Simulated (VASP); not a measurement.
Write the native input for VASP 6.6.1 that does the following.

```
Task                   : relaxation of cell and atoms
Functional             : PBE
Potentials or basis    : VASP PAW PBE potentials, release 64 (Na_pv, B)
Cutoff                 : 500 eV
k mesh                 : 4 × 4 × 5
Occupations            : gaussian, width 0.2 eV
Spin                   : no spin polarisation
Dipole correction      : no
Further INCAR settings : ALGO = Normal; EDIFF = 1e-07; IBRION = 2; EDIFFG = -0.08; NSW = 36; ISIF = 3
```

The structure of NaB4 lies in POSCAR:

```
NaB4
1.0
    4.0931994300      0.0000000000      0.0000000000
    0.0000000000      4.0931994300      0.0000000000
    0.0000000000      0.0000000000      3.4940759900
Na B
1 4
Direct
    0.0000000000      0.0000000000      0.5385191000
    0.2130287400      0.5000000000      0.7883424300
    0.7869712600      0.5000000000      0.7883424300
    0.5000000000      0.2130287400      0.7883424300
    0.5000000000      0.7869712600      0.7883424300
```

The cell was generated, and may not be a known phase.

One way to write it, as run:

INCAR

```
SYSTEM = NaB4
ALGO = Normal ; EDIFF = 1E-7
EDIFFG = -0.08 ; ENCUT = 500
GGA = PE ; GGA_COMPAT = .False.
IBRION = 2 ; ISIF = 3
ISMEAR = 0 ; LASPH = .True.
LCHARG = .False. ; LREAL = .False.
LWAVE = .False. ; NELM = 120
NELMIN = 4 ; NSW = 36
PREC = Accurate ; SIGMA = 0.2
```

KPOINTS

```
k-points
0
Gamma
  4 4 5
  0 0 0
```

Potentials or basis: VASP PAW PBE potentials, release 64 (Na_pv, B).

Run with:

```console
$ cat potpaw_PBE.64/Na_pv/POTCAR potpaw_PBE.64/B/POTCAR > POTCAR
$ mpirun -np 1 vasp_std > vasp.out
```

It gave:

```
Relaxed volume                        : 12.44 Å³/atom
Relaxed cell                          : a = 4.111 Å, b = 4.111 Å, c = 3.681 Å, α = 90.00°, β = 90.00°, γ = 90.00°
Space group after relaxing (to 0.1 Å) : P4/mmm (No. 123)
Energy gained by relaxing             : 184.3 meV/atom
Ionic steps                           : 9
Pressure after relaxing               : -0.3 GPa
Largest force after relaxing          : 0.025 eV/Å
Band gap on the k mesh                : zero (an odd number of electrons rules out a gap without spin polarisation)
```

Caveat: the k points lie up to 0.38 Å⁻¹ apart in the final cell, too coarse for converged energies and pressures of a metal; an odd number of electrons without spin polarisation forces a metal; a magnetic or distorted state may lie lower.

It took 2.3 min on 1 thread of Intel Xeon 8259CL, with other jobs on the host, peak memory 0.16 GiB.
